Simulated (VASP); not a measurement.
# Sc (Im-3m) in VASP: a series of runs, part 2 of 2

VASP 6.6.1. Earlier steps stand in the parts before.

**4. Single point, PBE, collinear spin (27.83 Å³/atom)**

This run uses another cell than the first one, of 27.83 Å³/atom.

The input, INCAR:

```
  ALGO = Normal
  EDIFF = 1E-7
  ENCUT = 520
  GGA = PE
  ISIF = 2
  ISMEAR = -1
  ISPIN = 2
  LASPH = True
  LCHARG = False
  LMAXMIX = 4
  LORBIT = 11
  LREAL = False
  LWAVE = False
  MAGMOM = 1
  NBANDS = 16
  NELM = 150
  PREC = Accurate
  SIGMA = 0.05
```

The input, KPOINTS:

```
k-points
0
Gamma
  14 14 14
```

The input, POSCAR:

```
Sc
1.0
   -1.9091142268      1.9091142268      1.9091142268
    1.9091142268     -1.9091142268      1.9091142268
    1.9091142268      1.9091142268     -1.9091142268
Sc
1
Direct
    0.0000000000      0.0000000000      0.0000000000
```

Potentials or basis: VASP PAW PBE potentials, release 64 (Sc_sv).

The run is started by

```
$ cat potpaw_PBE.64/Sc_sv/POTCAR > POTCAR
$ mpirun -np 1 vasp_std > vasp.out
```

OUTCAR:

```text
EDIFF = 1E-7
   ENCUT = 520
   GGA = PE
   ISIF = 2
   ISMEAR = -1
   ISPIN = 2
   LASPH = True
   LORBIT = 11
   LREAL = False
   NELM = 150
   PREC = Accurate

 ion  position               nearest neighbor table
   1  0.000  0.000  0.000-

  LATTYP: Found a body centered cubic cell.
 ALAT       =     3.8182284536

  Lattice vectors:

 A1 = (  -1.9091142268,   1.9091142268,   1.9091142268)
 A2 = (   1.9091142268,  -1.9091142268,   1.9091142268)
 A3 = (   1.9091142268,   1.9091142268,  -1.9091142268)

Analysis of symmetry for initial positions (statically):
=====================================================================
 Subroutine PRICEL returns:
 Original cell was already a primitive cell.

 Routine SETGRP: Setting up the symmetry group for a
 body centered cubic supercell.

 Subroutine GETGRP returns: Found 48 space group operations
 (whereof 48 operations were pure point group operations)
 out of a pool of 48 trial point group operations.

The static configuration has the point symmetry O_h .

Analysis of symmetry for dynamics (positions and initial velocities):
[... 637 lines left out ...]

 [... further k-points ...]

 spin component 2

 k-point     1 :       0.0000    0.0000    0.0000
  band No.  band energies     occupation
      1     -46.8169      1.00000
      2     -25.2785      1.00000
      3     -25.2785      1.00000
      4     -25.2785      1.00000
      5      -1.8783      1.00000
      6       4.3783      0.00000
[... 435 lines left out ...]
      5       2.5512      0.99998
      6       2.8845      0.98402
[... 8 lines left out ...]
     15      19.3914      0.00000
     16      23.9659      0.00000

 [... further k-points ...]

------------------------ aborting loop because EDIFF is reached ----------------------------------------

  FORCE on cell =-STRESS in cart. coord.  units (eV):
  Direction    XX          YY          ZZ          XY          YZ          ZX
  --------------------------------------------------------------------------------------
  -------------------------------------------------------------------------------------
  Total       -0.8576038     -0.8576038     -0.8576038     -0.0000000      0.0000000      0.0000000
  in kB      -49.3675457    -49.3675457    -49.3675457     -0.0000000      0.0000000      0.0000000
  external PRESSURE =     -49.3675457 kB  Pullay stress =       0.0000000 kB

 VOLUME and BASIS-vectors are now :
 -----------------------------------------------------------------------------
  energy-cutoff  :      520.00
  volume of cell :       27.83
      direct lattice vectors                 reciprocal lattice vectors
    -1.909114227  1.909114227  1.909114227     0.000000000  0.261901563  0.261901563
     1.909114227 -1.909114227  1.909114227     0.261901563  0.000000000  0.261901563
     1.909114227  1.909114227 -1.909114227     0.261901563  0.261901563  0.000000000

 POSITION                                       TOTAL-FORCE (eV/Angst)
 -----------------------------------------------------------------------------------
      0.00000      0.00000      0.00000        -0.000000     -0.000000     -0.000000
 -----------------------------------------------------------------------------------
    total drift:                                0.000000     -0.000000     -0.000000

  FREE ENERGIE OF THE ION-ELECTRON SYSTEM (eV)
  ---------------------------------------------------
  free  energy   TOTEN  =        -6.1073407045 eV

  energy  without entropy=       -6.0838671386  energy(sigma->0) =       -6.09560392

 total charge

# of ion       s       p       d       tot
------------------------------------------
    1        2.249   6.092   0.916   9.258

 magnetization (x)

# of ion       s       p       d       tot
------------------------------------------
    1        0.000   0.000   0.001   0.001
```

OSZICAR:

```text
N       E                     dE             d eps       ncg     rms          rms(c)
DAV:   1     0.739839000346E+02    0.73984E+02   -0.49606E+03  6712   0.691E+02
DAV:   2    -0.551516325214E+01   -0.79499E+02   -0.77385E+02  6752   0.218E+02
DAV:   3    -0.681291196439E+01   -0.12977E+01   -0.12946E+01  8880   0.351E+01
[... 14 lines left out ...]
DAV:  18    -0.610733043194E+01   -0.11235E-04   -0.19936E-05 10296   0.289E-02    0.232E-03
DAV:  19    -0.610733204022E+01   -0.16083E-05   -0.78902E-07  9888   0.537E-03    0.213E-03
DAV:  20    -0.610734028044E+01   -0.82402E-05   -0.72762E-05  9536   0.593E-02    0.146E-03
DAV:  21    -0.610734056454E+01   -0.28411E-06   -0.38623E-06 10224   0.108E-02    0.738E-04
DAV:  22    -0.610734071702E+01   -0.15247E-06   -0.63717E-07  9952   0.646E-03    0.507E-04
DAV:  23    -0.610734070450E+01    0.12520E-07   -0.38651E-07  8864   0.364E-03
   1 F= -.61073407E+01 E0= -.60956039E+01  d E =-.234736E-01  mag=     0.0010
```

stdout:

```text
POSCAR found type information on POSCAR Sc
 POSCAR found :  1 types and       1 ions
 scaLAPACK will be used
 LDA part: xc-table for (Slater+PW92), standard interpolation
 POSCAR, INCAR and KPOINTS ok, starting setup
 FFT: planning ... GRIDC
 FFT: planning ... GRID_SOFT
 FFT: planning ... GRID
 WAVECAR not read
 entering main loop
```

Run time: 5.7 min. Hardware: 1 thread of Intel Xeon 8259CL, shared host; peak memory 0.22 GiB.

What came out:

```yaml
Free_energy: -6.1073 eV
Pressure: -4.9 GPa
Net_moment: 0.00 μB per cell
Valence_electrons_inside_the_program's_atomic_spheres: Sc 9.26
```

Levels at points of the mesh, in eV from the Fermi level:
Spin up:
```tsv
k point	band 1	band 2	band 3	band 4	band 5	band 6	band 7	band 8	band 9	band 10
(0.00, 0.00, 0.00)	-49.91	-28.37	-28.37	-28.37	-4.97	1.29	1.29	1.29	2.49	2.49
(0.50, 0.00, 0.00)	-49.87	-28.63	-28.46	-28.37	-1.61	0.26	0.29	2.45	2.73	3.57
(0.50, 0.50, 0.50)	-49.84	-28.55	-28.55	-28.55	-0.98	-0.98	3.33	3.33	3.33	5.48
```
Spin down:
| k point | band 3 | band 4 | band 5 | band 6 | band 7 | band 8 |
| --- | --- | --- | --- | --- | --- | --- |
| (0.00, 0.00, 0.00) | -28.37 | -28.37 | -4.97 | 1.29 | 1.29 | 1.29 |
| (0.50, 0.00, 0.00) | -28.45 | -28.37 | -1.60 | 0.26 | 0.30 | 2.45 |
| (0.50, 0.50, 0.50) | -28.55 | -28.55 | -0.98 | -0.98 | 3.33 | 3.33 |

Caveat: the cell stands under tension.

**5. Relaxation of cell and atoms, PBE, collinear spin**

This run uses another cell than the first one, of 25.00 Å³/atom.

The input, INCAR:

```
SYSTEM = Sc
PREC     = Accurate       ! precision mode
ENCUT    = 600            ! plane-wave cutoff, eV
EDIFF    = 1E-6           ! SCF threshold, eV
ISMEAR   = -1             ! smearing method
SIGMA    = 0.05           ! smearing width, eV
LREAL    = .False.        ! projectors in reciprocal space
LASPH    = .True.         ! aspherical terms in the spheres
NELM     = 150            ! most SCF steps
ALGO     = Normal         ! electronic algorithm
ISIF     = 3              ! what is computed and relaxed
LWAVE    = .False.        ! write WAVECAR
LCHARG   = .False.        ! write CHGCAR
ISPIN    = 2              ! spin polarisation
MAGMOM   = 1              ! initial moments
LORBIT   = 11             ! projections on sites
LMAXMIX  = 4              ! l up to which the mixer works
GGA      = PE             ! functional
IBRION   = 2              ! ionic algorithm
NSW      = 80             ! ionic steps
EDIFFG   = -0.01          ! ionic threshold
```

The input, KPOINTS:

```
Automatic mesh
0
Gamma
  12 12 12
  0 0 0
```

The input, POSCAR:

```
Sc
1.0
   -1.8420678645      1.8420678645      1.8420678645
    1.8420678645     -1.8420678645      1.8420678645
    1.8420678645      1.8420678645     -1.8420678645
Sc
1
Direct
    0.0000000000      0.0000000000      0.0000000000
```

The run is started by

```
$ cat potpaw_PBE.64/Sc_sv/POTCAR > POTCAR
$ mpirun -np 1 vasp_std > vasp.out
```

Run time: 2.6 min. Hardware: 1 thread of Intel Xeon 8259CL, shared host; peak memory 0.2 GiB.

It converged, with:

```yaml
Free_energy: -6.1554 eV
Relaxed_volume: 24.89 Å³/atom
Relaxed_cell: a = 3.186 Å, b = 3.186 Å, c = 3.186 Å, α = 109.47°, β = 109.47°, γ = 109.47°
Space_group_after_relaxing_to_0.1_Å: Im-3m (No. 229)
Energy_gained_by_relaxing: 0.1 meV/atom
Ionic_steps: 2
Pressure_after_relaxing: 0.0 GPa
Net_moment: 0.00 μB per cell
Valence_electrons_inside_the_program's_atomic_spheres: Sc 9.36
```

Final structure:
```xyz
1
Lattice="-1.8392 1.8392 1.8392 1.8392 -1.8392 1.8392 1.8392 1.8392 -1.8392" Properties=species:S:1:pos:R:3 pbc="T T T"
Sc   -1.8392    1.8392    1.8392
```

Levels at points of the mesh, in eV from the Fermi level:
Spin up:
| k point | band 2 | band 3 | band 4 | band 5 | band 6 | band 7 | band 8 | band 9 |
| --- | --- | --- | --- | --- | --- | --- | --- | --- |
| (0.00, 0.00, 0.00) | -28.03 | -28.03 | -28.03 | -5.22 | 1.43 | 1.43 | 1.43 | 2.82 |
| (0.50, 0.00, 0.00) | -28.41 | -28.16 | -28.04 | -1.77 | 0.28 | 0.42 | 2.79 | 3.12 |
| (0.50, 0.50, 0.50) | -28.30 | -28.30 | -28.30 | -1.21 | -1.21 | 3.81 | 3.81 | 3.81 |
Spin down:
| k point | band 3 | band 4 | band 5 | band 6 | band 7 | band 8 |
| --- | --- | --- | --- | --- | --- | --- |
| (0.00, 0.00, 0.00) | -28.03 | -28.03 | -5.22 | 1.44 | 1.44 | 1.44 |
| (0.50, 0.00, 0.00) | -28.16 | -28.03 | -1.77 | 0.28 | 0.43 | 2.79 |
| (0.50, 0.50, 0.50) | -28.30 | -28.30 | -1.20 | -1.20 | 3.81 | 3.81 |

**6. Summary**

| task | cell | k mesh | cutoff (eV) | gap on the mesh (eV) | pressure (GPa) | moment (μB) |
| --- | --- | --- | --- | --- | --- | --- |
| single point | a = 3.226 Å, angles 109.5°, 1 atom | 14 × 14 × 14 | 520 | none | -1.9 | 0.00 |
| single point | a = 3.267 Å, angles 109.5°, 1 atom | 14 × 14 × 14 | 520 | none | -3.5 | 0.00 |
| single point | a = 3.307 Å, angles 109.5°, 1 atom | 14 × 14 × 14 | 520 | none | -4.9 | 0.00 |
| relaxation of cell and atoms | relaxed from a = 3.191 Å, angles 109.5°, 1 atom | 12 × 12 × 12 | 600 | none | 0.0 | 0.00 |

Alike in all rows: level PBE; potentials or basis VASP PAW PBE potentials, release 64 (Sc_sv); spin collinear; smearing fermi-dirac 0.05 eV.

Caveats: the cell stands under tension (at least some runs).

Absolute energies hang on the potentials; compare differences alone.
